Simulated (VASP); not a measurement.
# Al2Cu (I4/mmm) in VASP: further runs

The runs below take Al2Cu through single point, with PBE.

Program: VASP 6.6.1. These are calculated values, not measurements. Logs are shortened: lines on timing, memory, paths and dates and some standing lists are left out, and cuts for length are marked.

### Step 1. The cell of the first run

The structure is tetragonal, space group I4/mmm (No. 139). Conventional cell: a = 4.089 Å, b = 4.089 Å, c = 6.288 Å, α = 90.00°, β = 90.00°, γ = 90.00°. Al (site symmetry -4m2) has 4 Cu at 2.58 Å and 6 Al at 2.89 to 3.14 Å within 3.4 Å. Within 3.4 Å of Cu (site symmetry 4/mmm) lie 8 Al at 2.58 Å.

### Step 2. Single point, PBE (strain +0.0875 x Voigt [0, 0, 1, 0, 0, 0])

File INCAR:

```
PREC     = Accurate       # precision mode
ENCUT    = 520            # plane-wave cutoff, eV
EDIFF    = 1E-6           # SCF threshold, eV
ISMEAR   = 0              # smearing method
SIGMA    = 0.15           # smearing width, eV
LREAL    = F              # projectors in reciprocal space
LASPH    = T              # aspherical terms in the spheres
NELM     = 100            # most SCF steps
ALGO     = Fast           # electronic algorithm
ISIF     = 2              # what is computed and relaxed
LWAVE    = F              # write WAVECAR
LCHARG   = T              # write CHGCAR
GGA      = PE             # functional
LELF     = T              # ELF
LVHAR    = T            
NBANDS   = 16             # bands
```

File KPOINTS:

```
Automatic mesh
0
Gamma
  16 16 16
```

File POSCAR:

```
Al2Cu
1.0
   -2.0446280232      2.0446280232      3.1442140639
    2.0446280232     -2.0446280232      3.1442140639
    2.0446280232      2.0446280232     -3.1442140639
Al Cu
2 1
Direct
    0.7500000000      0.2500000000      0.5000000000
    0.2500000000      0.7500000000      0.5000000000
    0.5000000000      0.5000000000      0.0000000000
```

Potentials or basis: VASP PAW PBE potentials, release 64 (Al, Cu).

On the command line:

```sh
> cat potpaw_PBE.64/Al/POTCAR potpaw_PBE.64/Cu/POTCAR > POTCAR
> mpirun -np 1 vasp_std > vasp.out
```

OUTCAR:

```text
PREC = Accurate
   ENCUT = 520
   EDIFF = 1E-6
   ISMEAR = 0
   LREAL = F
   LASPH = T
   NELM = 100
   ISIF = 2
   GGA = PE

 ion  position               nearest neighbor table
   1  0.750  0.250  0.500-   3 2.58   3 2.58   3 2.58   3 2.58   2 2.89   2 2.89   2 2.89   2 2.89
                             2 3.14   2 3.14
   2  0.250  0.750  0.500-   3 2.58   3 2.58   3 2.58   3 2.58   1 2.89   1 2.89   1 2.89   1 2.89
                             1 3.14   1 3.14
   3  0.500  0.500  0.000-   1 2.58   2 2.58   1 2.58   2 2.58   2 2.58   1 2.58   2 2.58   1 2.58

  LATTYP: Found a body centered tetragonal cell.
 ALAT       =     4.0892560464
 C/A-ratio  =     1.5377927076

  Lattice vectors:

 A1 = (  -2.0446280232,   2.0446280232,   3.1442140639)
 A2 = (   2.0446280232,  -2.0446280232,   3.1442140639)
 A3 = (   2.0446280232,   2.0446280232,  -3.1442140639)

Analysis of symmetry for initial positions (statically):
=====================================================================
 Subroutine PRICEL returns:
 Original cell was already a primitive cell.

 Routine SETGRP: Setting up the symmetry group for a
 body centered tetragonal supercell.

 Subroutine GETGRP returns: Found 16 space group operations
 (whereof 16 operations were pure point group operations)
 out of a pool of 16 trial point group operations.

The static configuration has the point symmetry D_4h.

Analysis of symmetry for dynamics (positions and initial velocities):
=====================================================================
 Subroutine PRICEL returns:
 Original cell was already a primitive cell.

 Routine SETGRP: Setting up the symmetry group for a
 body centered tetragonal supercell.

 Subroutine GETGRP returns: Found 16 space group operations
 (whereof 16 operations were pure point group operations)
 out of a pool of 16 trial point group operations.

The dynamic configuration has the point symmetry D_4h.

 Subroutine INISYM returns: Found 16 space group operations
 (whereof 16 operations are pure point group operations),
 and found     1 'primitive' translations

----------------------------------------------------------------------------------------

                                     Primitive cell

  volume of cell :      52.5776

  direct lattice vectors                    reciprocal lattice vectors
    -2.044628023  2.044628023  3.144214064     0.000000000  0.244543259  0.159022252
     2.044628023 -2.044628023  3.144214064     0.244543259  0.000000000  0.159022252
     2.044628023  2.044628023 -3.144214064     0.244543259  0.244543259  0.000000000

  length of vectors
     4.271661221  4.271661221  4.271661221     0.291701015  0.291701015  0.345836393

  position of ions in fractional coordinates (direct lattice)
     0.750000000  0.250000000  0.500000000
     0.250000000  0.750000000  0.500000000
     0.500000000  0.500000000  0.000000000

  ion indices of the primitive-cell ions
   primitive index   ion index
                 1           1
                 2           2
                 3           3

----------------------------------------------------------------------------------------

 KPOINTS: Automatic mesh

Automatic generation of k-mesh.
 Grid dimensions read from file:
 generate k-points for:   16   16   16

 Generating k-lattice:

  Cartesian coordinates                     Fractional coordinates (reciprocal lattice)
     0.000000000  0.015283954  0.009938891     0.062500000  0.000000000  0.000000000
     0.015283954  0.000000000  0.009938891     0.000000000  0.062500000  0.000000000
     0.015283954  0.015283954  0.000000000     0.000000000  0.000000000  0.062500000

  Length of vectors
     0.018231313  0.018231313  0.021614775

  Shift w.r.t. Gamma in fractional coordinates (k-lattice)
     0.000000000  0.000000000  0.000000000

 Subroutine IBZKPT returns following result:
 ===========================================

 Found    349 irreducible k-points:

 Following reciprocal coordinates:
            Coordinates               Weight
  0.000000  0.000000  0.000000      1.000000
  0.062500  0.000000  0.000000      8.000000
  0.125000  0.000000  0.000000      8.000000
  0.187500  0.000000  0.000000      8.000000
  0.250000  0.000000  0.000000      8.000000
  0.312500  0.000000 -0.000000      8.000000
[... 16 lines left out ...]
 -0.125000  0.062500  0.000000     16.000000
 -0.062500  0.062500  0.000000      4.000000
 [... further k-points ...]
   k-points           NKPTS =    349   k-points in BZ     NKDIM =    349   number of bands    NBANDS=     16
   number of dos      NEDOS =    301   number of ions     NIONS =      3
   total plane-waves  NPLWV =  32768
   dimension x,y,z NGX =    32 NGY =   32 NGZ =   32
   dimension x,y,z NGXF=    64 NGYF=   64 NGZF=   64
   ions per type =               2   1
   NGX,Y,Z   is equivalent  to a cutoff of  12.45, 12.45, 12.45 a.u.
   NGXF,Y,Z  is equivalent  to a cutoff of  24.91, 24.91, 24.91 a.u.
 SYSTEM =  unknown system
   PREC   = accura    normal or accurate (medium, high low for compatibility)
   ISTART =      0    job   : 0-new  1-cont  2-samecut
   ICHARG =      2    charge: 1-file 2-atom 10-const
   ISPIN  =      1    spin polarized calculation?
   LNONCOLLINEAR =      F non collinear calculations
   LSORBIT =      F    spin-orbit coupling
   LASPH  =      T    aspherical Exc in radial PAW
   ENCUT  =  520.0 eV  38.22 Ry    6.18 a.u.   7.94  7.94  7.94*2*pi/ulx,y,z
   NELM   =    100;   NELMIN=  2; NELMDL= -5     # of ELM steps
   EDIFF  = 0.1E-05   stopping-criterion for ELM
   LREAL  =      F    real-space projection
   EDIFFG = 0.1E-04   stopping-criterion for IOM
   NSW    =      0    number of steps for IOM
   IBRION =     -1    ionic relax: 0-MD 1-quasi-New 2-CG
   NFREE  =      0    steps in history (QN), initial steepest desc. (CG)
   ISIF   =      2    stress and relaxation
   ISYM   =      2    0-nonsym 1-usesym 2-fastsym
   POTIM  = 0.5000    time-step for ionic-motion
   TEBEG  =    0.0;   TEEND  =   0.0 temperature during run
   PSTRESS=    0.0 pullay stress
   NELECT =      17.0000    total number of electrons
   NUPDOWN=      -1.0000    fix difference up-down
   EMIN   =  10.00;   EMAX   =-10.00  energy-range for DOS
   EFERMI =   0.00;   METHOD = LEGACY
   ISMEAR =     0;   SIGMA  =   0.15  broadening in eV -4-tet -1-fermi 0-gaus
   EFERMI_NEDOS =   21; number of points for ismear=-14 and -15
   IALGO  =     68    algorithm
   IMIX   =      4    mixing-type and parameters
     AMIX     =   0.40;   BMIX     =  1.00
     AMIX_MAG =   1.60;   BMIX_MAG =  1.00
  volume/ion in A,a.u.               =      17.53       118.27
  Fermi-wavevector in a.u.,A,eV,Ry     =   1.123632  2.123357 17.178031  1.262550
  Thomas-Fermi vector in A             =   2.260300
   LORBIT       =      0    0 simple, 1 ext, 2 COOP (PROOUT), +10 PAW based schemes
   GGA     = PE    functional components
   LHFCALC =     F    Hartree Fock is set to
   AEXX    =    0.0000 exact exchange contribution
   IVDW    =     0    specifies the selected vdW correction
   LEPSILON=     F    determine dielectric tensor
   LRPA    =     F    only Hartree local field effects (RPA)
 non-spin polarized calculation
 RMM-DIIS sequential band-by-band and
 Gauss-broadening in eV      SIGMA  =   0.15
  energy-cutoff  :      520.00
  volume of cell :       52.58
 maximum number of plane-waves:      1440
   NGX = 15   NGY = 15   NGZ = 15

 number of electron      16.9999995 magnetization

 Free energy of the ion-electron system (eV)
  ---------------------------------------------------
  ext. energy  EPLUGINS =         0.00000000
  ---------------------------------------------------
  free energy    TOTEN  =       -11.61423683 eV

  energy without entropy =      -11.60285735  energy(sigma->0) =      -11.60854709

 E-fermi :   6.0799     XC(G=0): -10.0647

 val. band max:        6.0719603920   @ k =   0.1875   0.1250   0.1250
 cond. band min:       6.0822263460   @ k =  -0.1875  -0.1875   0.1875
 fundamental gap:      0.0102659540
 Fermi energy:         6.0798949887

 k-point     1 :       0.0000    0.0000    0.0000
  band No.  band energies     occupation
      1      -3.5275      2.00000
      2       1.9171      2.00000
      3       1.9171      2.00000
      4       1.9869      2.00000
      5       2.3804      2.00000
      6       2.4969      2.00000
[... 8 lines left out ...]
     15      12.3860      0.00000
     16      13.4417      0.00000

 k-point     2 :       0.0625    0.0000    0.0000
  band No.  band energies     occupation
      1      -3.4785      2.00000
      2       1.9034      2.00000
      3       1.9251      2.00000
      4       1.9889      2.00000
      5       2.3794      2.00000
      6       2.4943      2.00000
[... 8 lines left out ...]
     15      12.5512      0.00000
     16      12.7092      0.00000

 k-point     3 :       0.1250    0.0000    0.0000
  band No.  band energies     occupation
      1      -3.3321      2.00000
      2       1.8533      2.00000
      3       1.9478      2.00000
      4       2.0011      2.00000
      5       2.3781      2.00000
      6       2.4875      2.00000
[... 8 lines left out ...]
     15      12.0189      0.00000
     16      12.5098      0.00000

 k-point     4 :       0.1875    0.0000    0.0000
  band No.  band energies     occupation
      1      -3.0896      2.00000
      2       1.7582      2.00000
      3       1.9809      2.00000
      4       2.0220      2.00000
      5       2.3813      2.00000
      6       2.4795      2.00000
[... 8 lines left out ...]
     15      11.9525      0.00000
     16      12.4162      0.00000

 k-point     5 :       0.2500    0.0000    0.0000
  band No.  band energies     occupation
      1      -2.7535      2.00000
      2       1.6020      2.00000
      3       2.0178      2.00000
      4       2.0415      2.00000
      5       2.3947      2.00000
      6       2.4742      2.00000
[... 8 lines left out ...]
     15      12.2880      0.00000
     16      13.1538      0.00000

 k-point     6 :       0.3125    0.0000   -0.0000
  band No.  band energies     occupation
      1      -2.3290      2.00000
      2       1.3369      2.00000
      3       2.0510      2.00000
      4       2.0520      2.00000
      5       2.4194      2.00000
      6       2.4750      2.00000
[... 8 lines left out ...]
     15      13.1087      0.00000
     16      14.0656      0.00000
[... 267 lines left out ...]
 k-point    21 :      -0.2500    0.0625    0.0000
  band No.  band energies     occupation
      1      -2.8181      2.00000
      2       1.6351      2.00000
      3       2.0049      2.00000
      4       2.0504      2.00000
      5       2.3986      2.00000
      6       2.4658      2.00000
[... 8 lines left out ...]
     15      12.6527      0.00000
     16      13.2951      0.00000

 k-point    22 :      -0.1875    0.0625   -0.0000
  band No.  band energies     occupation
      1      -3.1268      2.00000
      2       1.7676      2.00000
      3       1.9692      2.00000
      4       2.0299      2.00000
      5       2.3889      2.00000
      6       2.4720      2.00000
[... 8 lines left out ...]
     15      12.1539      0.00000
     16      12.7117      0.00000

 k-point    23 :      -0.1250    0.0625    0.0000
  band No.  band energies     occupation
      1      -3.3410      2.00000
      2       1.8493      2.00000
      3       1.9397      2.00000
      4       2.0101      2.00000
      5       2.3856      2.00000
      6       2.4815      2.00000
[... 8 lines left out ...]
     15      11.5244      0.00000
     16      12.7661      0.00000

 k-point    24 :      -0.0625    0.0625    0.0000
  band No.  band energies     occupation
      1      -3.4586      2.00000
      2       1.8919      2.00000
      3       1.9237      2.00000
      4       1.9968      2.00000
      5       2.3836      2.00000
      6       2.4899      2.00000
[... 8 lines left out ...]
     15      11.8985      0.00000
     16      12.7191      0.00000

 [... further k-points ...]

------------------------ aborting loop because EDIFF is reached ----------------------------------------

  FORCE on cell =-STRESS in cart. coord.  units (eV):
  Direction    XX          YY          ZZ          XY          YZ          ZX
  --------------------------------------------------------------------------------------
  -------------------------------------------------------------------------------------
  Total       -1.5416478     -1.5416478     -3.2390647      0.0000000      0.0000000     -0.0000000
  in kB      -46.9780565    -46.9780565    -98.7028038      0.0000000      0.0000000     -0.0000000
  external PRESSURE =     -64.2196389 kB  Pullay stress =       0.0000000 kB

 VOLUME and BASIS-vectors are now :
 -----------------------------------------------------------------------------
  energy-cutoff  :      520.00
  volume of cell :       52.58
      direct lattice vectors                 reciprocal lattice vectors
    -2.044628023  2.044628023  3.144214064     0.000000000  0.244543259  0.159022252
     2.044628023 -2.044628023  3.144214064     0.244543259  0.000000000  0.159022252
     2.044628023  2.044628023 -3.144214064     0.244543259  0.244543259  0.000000000

 POSITION                                       TOTAL-FORCE (eV/Angst)
 -----------------------------------------------------------------------------------
     -0.00000      2.04463      1.57211         0.000000      0.000000     -0.000000
      2.04463     -0.00000      1.57211        -0.000000      0.000000      0.000000
      0.00000      0.00000      3.14421         0.000000     -0.000000      0.000000
 -----------------------------------------------------------------------------------
    total drift:                               -0.000000      0.000000     -0.000000

  FREE ENERGIE OF THE ION-ELECTRON SYSTEM (eV)
  ---------------------------------------------------
  free  energy   TOTEN  =       -11.6142368270 eV

  energy  without entropy=      -11.6028573516  energy(sigma->0) =      -11.60854709
```

Run time: 2.4 min. Hardware: 1 thread of Intel Xeon 6975P-C (Granite Rapids), shared host; peak memory 0.4 GiB.

Results:

- Free energy: -11.6142 eV
- Pressure: -6.4 GPa
- Band gap on the k mesh: zero (an odd number of electrons rules out a gap without spin polarisation)

Levels at points of the mesh, in eV from the Fermi level:
```tsv
k point	band 7	band 8	band 9	band 10	band 11	band 12
(0.00, 0.00, 0.00)	2.35	2.35	2.44	3.15	3.15	3.22
(0.50, 0.00, 0.00)	-3.53	0.26	0.99	2.11	2.93	3.63
(0.50, 0.50, 0.00)	-3.32	-2.22	-1.64	-0.30	1.47	8.38
(0.50, 0.50, 0.50)	-3.48	-1.45	-1.45	0.59	1.92	8.73
```

Caveat: the cell differs from its parent crystal (strain +0.0875 x Voigt [0, 0, 1, 0, 0, 0]); the stress differs along the axes, from -10 to -5 GPa.

[end of part 1 of 2]
